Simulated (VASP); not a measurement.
# MgS (Fm-3m) in VASP: relaxation of cell and atoms with r2SCAN+rVV10

Aim: the relaxation of cell and atoms of MgS with r2SCAN+rVV10.

Everything below comes from runs of VASP 6.6.1. Logs are shortened: lines on timing, memory, paths and dates and some standing lists are left out, and cuts for length are marked.

## Step 1: The cell of the first run

The structure is cubic, space group Fm-3m (No. 225). Conventional cell: a = 5.190 Å, b = 5.190 Å, c = 5.190 Å, α = 90.00°, β = 90.00°, γ = 90.00°. Within 3.4 Å of Mg (site symmetry m-3m) lie 6 S at 2.60 Å. Within 3.4 Å of S (site symmetry m-3m) lie 6 Mg at 2.60 Å.

## Step 2: Relaxation of cell and atoms, r2SCAN+rVV10

Contents of POSCAR:

```
MgS
1.0
    0.0000000000      2.5950000000      2.5950000000
    2.5950000000      0.0000000000      2.5950000000
    2.5950000000      2.5950000000      0.0000000000
Mg S
1 1
Direct
    0.0000000000      0.0000000000      0.0000000000
    0.5000000000      0.5000000000      0.5000000000
```

Contents of INCAR.step1:

```
ALGO = Normal ; EDIFF = 1E-5
EDIFFG = -0.005 ; ENCUT = 660
GGA = PE ; GGA_COMPAT = False
IBRION = 2 ; ISIF = 3
ISMEAR = 0 ; LASPH = True
LCHARG = False ; LREAL = False
LWAVE = True ; NELM = 120
NELMIN = 4 ; NSW = 100
PREC = Accurate ; SIGMA = 0.02
```

Contents of INCAR.step2:

```
ALGO = Normal ; BPARAM = 11.95
CPARAM = 0.0093 ; EDIFF = 1E-7
EDIFFG = -0.002 ; ENCUT = 660
GGA_COMPAT = False ; IBRION = 2
ISIF = 3 ; ISMEAR = 0
ISTART = 1 ; IVDW_NL = 2
LASPH = True ; LCHARG = False
LMIXTAU = True ; LREAL = False
LUSE_VDW = True ; LWAVE = False
METAGGA = R2SCAN ; NELM = 120
NELMIN = 4 ; NSW = 100
PREC = Accurate ; SIGMA = 0.02
```

Contents of KPOINTS:

```
k-points
0
Gamma
  8 8 8
```

Potentials or basis: VASP PAW PBE potentials, release 64 (Mg, S).

Launch:

```bash
> cat potpaw_PBE.64/Mg/POTCAR potpaw_PBE.64/S/POTCAR > POTCAR
> cp INCAR.step1 INCAR
> mpirun -np 1 vasp_std > vasp.out
> cp INCAR.step2 INCAR
> mpirun -np 1 vasp_std > vasp.out
```

OUTCAR:

```text
BPARAM = 11.95
   EDIFF = 1E-7
   EDIFFG = -0.002
   ENCUT = 660
   IBRION = 2
   ISIF = 3
   ISMEAR = 0
   ISTART = 1
   IVDW_NL = 2
   LASPH = True
   LREAL = False
   METAGGA = R2SCAN
   NELM = 120
   NELMIN = 4
   NSW = 100
   PREC = Accurate

 ion  position               nearest neighbor table
   1  0.000  0.000  0.000-   2 2.60   2 2.60   2 2.60   2 2.60   2 2.60   2 2.60
   2  0.500  0.500  0.500-   1 2.60   1 2.60   1 2.60   1 2.60   1 2.60   1 2.60

  LATTYP: Found a face centered cubic cell.
 ALAT       =     5.1900000000

  Lattice vectors:

 A1 = (   0.0000000000,   2.5950000000,   2.5950000000)
 A2 = (   2.5950000000,   0.0000000000,   2.5950000000)
 A3 = (   2.5950000000,   2.5950000000,   0.0000000000)

Analysis of symmetry for initial positions (statically):
=====================================================================
 Subroutine PRICEL returns:
 Original cell was already a primitive cell.

 Routine SETGRP: Setting up the symmetry group for a
 face centered cubic supercell.

 Subroutine GETGRP returns: Found 48 space group operations
 (whereof 48 operations were pure point group operations)
 out of a pool of 48 trial point group operations.

The static configuration has the point symmetry O_h .

Analysis of symmetry for dynamics (positions and initial velocities):
=====================================================================
 Subroutine PRICEL returns:
 Original cell was already a primitive cell.

 Routine SETGRP: Setting up the symmetry group for a
 face centered cubic supercell.

 Subroutine GETGRP returns: Found 48 space group operations
 (whereof 48 operations were pure point group operations)
 out of a pool of 48 trial point group operations.

The dynamic configuration has the point symmetry O_h .

 Subroutine INISYM returns: Found 48 space group operations
 (whereof 48 operations are pure point group operations),
 and found     1 'primitive' translations

----------------------------------------------------------------------------------------

                                     Primitive cell

  volume of cell :      34.9496

  direct lattice vectors                    reciprocal lattice vectors
     0.000000000  2.595000000  2.595000000    -0.192678227  0.192678227  0.192678227
     2.595000000  0.000000000  2.595000000     0.192678227 -0.192678227  0.192678227
     2.595000000  2.595000000  0.000000000     0.192678227  0.192678227 -0.192678227

  length of vectors
     3.669884194  3.669884194  3.669884194     0.333728479  0.333728479  0.333728479

  position of ions in fractional coordinates (direct lattice)
     0.000000000  0.000000000  0.000000000
     0.500000000  0.500000000  0.500000000

  ion indices of the primitive-cell ions
   primitive index   ion index
                 1           1
                 2           2

----------------------------------------------------------------------------------------

 KPOINTS: k-points

Automatic generation of k-mesh.
 Grid dimensions read from file:
 generate k-points for:    8    8    8

 Generating k-lattice:

  Cartesian coordinates                     Fractional coordinates (reciprocal lattice)
    -0.024084778  0.024084778  0.024084778     0.125000000  0.000000000  0.000000000
     0.024084778 -0.024084778  0.024084778     0.000000000  0.125000000  0.000000000
     0.024084778  0.024084778 -0.024084778     0.000000000  0.000000000  0.125000000

  Length of vectors
     0.041716060  0.041716060  0.041716060

  Shift w.r.t. Gamma in fractional coordinates (k-lattice)
     0.000000000  0.000000000  0.000000000

 Subroutine IBZKPT returns following result:
 ===========================================

 Found     29 irreducible k-points:

 Following reciprocal coordinates:
            Coordinates               Weight
  0.000000  0.000000  0.000000      1.000000
  0.125000  0.000000  0.000000      8.000000
  0.250000  0.000000  0.000000      8.000000
  0.375000  0.000000  0.000000      8.000000
  0.500000  0.000000  0.000000      4.000000
  0.125000  0.125000  0.000000      6.000000
[... 16 lines left out ...]
  0.500000  0.250000  0.125000     48.000000
 -0.375000  0.250000  0.125000     24.000000
 [... further k-points ...]
   k-points           NKPTS =     29   k-points in BZ     NKDIM =     29   number of bands    NBANDS=      8
   number of dos      NEDOS =    301   number of ions     NIONS =      2
   total plane-waves  NPLWV =  32768
   dimension x,y,z NGX =    32 NGY =   32 NGZ =   32
   dimension x,y,z NGXF=    64 NGYF=   64 NGZF=   64
   ions per type =               1   1
   NGX,Y,Z   is equivalent  to a cutoff of  14.50, 14.50, 14.50 a.u.
   NGXF,Y,Z  is equivalent  to a cutoff of  28.99, 28.99, 28.99 a.u.
 SYSTEM =  unknown system
   PREC   = accura    normal or accurate (medium, high low for compatibility)
   ISTART =      1    job   : 0-new  1-cont  2-samecut
   ICHARG =      0    charge: 1-file 2-atom 10-const
   ISPIN  =      1    spin polarized calculation?
   LNONCOLLINEAR =      F non collinear calculations
   LSORBIT =      F    spin-orbit coupling
   LASPH  =      T    aspherical Exc in radial PAW
   ENCUT  =  660.0 eV  48.51 Ry    6.96 a.u.   7.69  7.69  7.69*2*pi/ulx,y,z
   NELM   =    120;   NELMIN=  4; NELMDL=  0     # of ELM steps
   EDIFF  = 0.1E-06   stopping-criterion for ELM
   LREAL  =      F    real-space projection
   EDIFFG = -.2E-02   stopping-criterion for IOM
   NSW    =    100    number of steps for IOM
   IBRION =      2    ionic relax: 0-MD 1-quasi-New 2-CG
   NFREE  =      1    steps in history (QN), initial steepest desc. (CG)
   ISIF   =      3    stress and relaxation
   ISYM   =      2    0-nonsym 1-usesym 2-fastsym
   POTIM  = 0.5000    time-step for ionic-motion
   TEBEG  =    0.0;   TEEND  =   0.0 temperature during run
   PSTRESS=    0.0 pullay stress
   NELECT =       8.0000    total number of electrons
   NUPDOWN=      -1.0000    fix difference up-down
   EMIN   =  10.00;   EMAX   =-10.00  energy-range for DOS
   EFERMI =   0.00;   METHOD = LEGACY
   ISMEAR =     0;   SIGMA  =   0.02  broadening in eV -4-tet -1-fermi 0-gaus
   EFERMI_NEDOS =   21; number of points for ismear=-14 and -15
   IALGO  =     38    algorithm
   IMIX   =      4    mixing-type and parameters
     AMIX     =   0.40;   BMIX     =  1.00
     AMIX_MAG =   1.60;   BMIX_MAG =  1.00
  volume/ion in A,a.u.               =      17.47       117.93
  Fermi-wavevector in a.u.,A,eV,Ry     =   1.001438  1.892444 13.644989  1.002878
  Thomas-Fermi vector in A             =   2.133860
   LORBIT       =      0    0 simple, 1 ext, 2 COOP (PROOUT), +10 PAW based schemes
   METAGGA = R2SCAN    functional components
   LHFCALC =     F    Hartree Fock is set to
   AEXX    =    0.0000 exact exchange contribution
   IVDW_NL    =     2    kernel type
   BPARAM     =11.9500
   IVDW    =     0    specifies the selected vdW correction
   LEPSILON=     F    determine dielectric tensor
   LRPA    =     F    only Hartree local field effects (RPA)
 conjugate gradient relaxation of ions
 non-spin polarized calculation
 Gauss-broadening in eV      SIGMA  =   0.02
  energy-cutoff  :      660.00
  volume of cell :       34.95
 maximum number of plane-waves:      1365
   NGX = 15   NGY = 15   NGZ = 15

--------------------------------------- Ionic step        1  -------------------------------------------

 number of electron       8.0000001 magnetization

 Free energy of the ion-electron system (eV)
  ---------------------------------------------------
  ext. energy  EPLUGINS =         0.00000000
  ---------------------------------------------------
  free energy    TOTEN  =       -15.28200311 eV

  energy without entropy =      -15.28200311  energy(sigma->0) =      -15.28200311

------------------------ aborting loop because EDIFF is reached ----------------------------------------

  FORCE on cell =-STRESS in cart. coord.  units (eV):
  Direction    XX          YY          ZZ          XY          YZ          ZX
  --------------------------------------------------------------------------------------
  -------------------------------------------------------------------------------------
  Total       -0.0960195     -0.0960195     -0.0960195      0.0000000      0.0000000     -0.0000000
  in kB       -4.4017757     -4.4017757     -4.4017757      0.0000000      0.0000000     -0.0000000
  external PRESSURE =      -4.4017757 kB  Pullay stress =       0.0000000 kB
[... 57 lines left out ...]
  energy  without entropy=      -15.2822539365  energy(sigma->0) =      -15.28225394

--------------------------------------- Ionic step        3  -------------------------------------------

 number of electron       8.0000001 magnetization

 Free energy of the ion-electron system (eV)
  ---------------------------------------------------
  ext. energy  EPLUGINS =         0.00000000
  ---------------------------------------------------
  free energy    TOTEN  =       -15.28227301 eV

  energy without entropy =      -15.28227301  energy(sigma->0) =      -15.28227301

 E-fermi :   3.7457     XC(G=0): -10.1819

 val. band max:        3.6083423641   @ k =   0.0000   0.0000   0.0000
 cond. band min:       7.0433589630   @ k =   0.5000   0.5000   0.0000
 fundamental gap:      3.4350165989
 Fermi energy:         3.7457476413

 k-point     1 :       0.0000    0.0000    0.0000
  band No.  band energies     occupation
      1      -9.6612      2.00000
      2       3.6083      2.00000
      3       3.6083      2.00000
      4       3.6083      2.00000
      5       8.2969      0.00000
      6      12.1003      0.00000
      7      12.1003      0.00000
      8      12.1003      0.00000
[... 243 lines left out ...]
 k-point    24 :      -0.3750    0.2500    0.1250
  band No.  band energies     occupation
      1      -8.0805      2.00000
      2      -0.8218      2.00000
      3       1.3917      2.00000
      4       2.4039      2.00000
      5       9.8353      0.00000
      6      10.3763      0.00000
      7      12.7275      0.00000
      8      13.8725      0.00000

 [... further k-points ...]
[... 5 lines left out ...]
  --------------------------------------------------------------------------------------
  -------------------------------------------------------------------------------------
  Total        0.0018370      0.0018370      0.0018370      0.0000000     -0.0000000      0.0000000
  in kB        0.0846766      0.0846766      0.0846766      0.0000000     -0.0000000      0.0000000
  external PRESSURE =       0.0846766 kB  Pullay stress =       0.0000000 kB
[... 17 lines left out ...]
  FREE ENERGIE OF THE ION-ELECTRON SYSTEM (eV)
  ---------------------------------------------------
  free  energy   TOTEN  =       -15.2822730134 eV

  energy  without entropy=      -15.2822730134  energy(sigma->0) =      -15.28227301

 reached required accuracy - stopping structural energy minimisation
```

Wall time 7.8 min (1 thread of Intel Xeon 8481C, shared host); peak memory 0.33 GiB.

Results:

```
Free energy                           : -15.2823 eV
Relaxed volume                        : 17.38 Å³/atom
Relaxed cell                          : a = 3.663 Å, b = 3.663 Å, c = 3.663 Å, α = 60.00°, β = 60.00°, γ = 60.00°
Space group after relaxing (to 0.1 Å) : Fm-3m (No. 225)
Energy gained by relaxing             : 0.1 meV/atom
Ionic steps                           : 3
Pressure after relaxing               : 0.0 GPa
Band gap on the k mesh                : 3.44 eV (least direct gap 4.69 eV)
```

The path:
```
step  energy change (eV)  largest force (eV/Å)  pressure (GPa)  volume (Å³)
   1              0.0000                0.0000           -0.44        34.95
   2             -0.0003                0.0000            0.13        34.71
   3             -0.0003                0.0000            0.01        34.76
```

Final structure:
```xyz
2
Lattice="0.0000 2.5902 2.5902 2.5902 0.0000 2.5902 2.5902 2.5902 0.0000" Properties=species:S:1:pos:R:3 pbc="T T T"
Mg    0.0000    0.0000    0.0000
S     2.5902    2.5902    2.5902
```

Caveat: the PAW data sets were made with another functional, which shifts forces and pressure a little. A k mesh can miss the band edges.
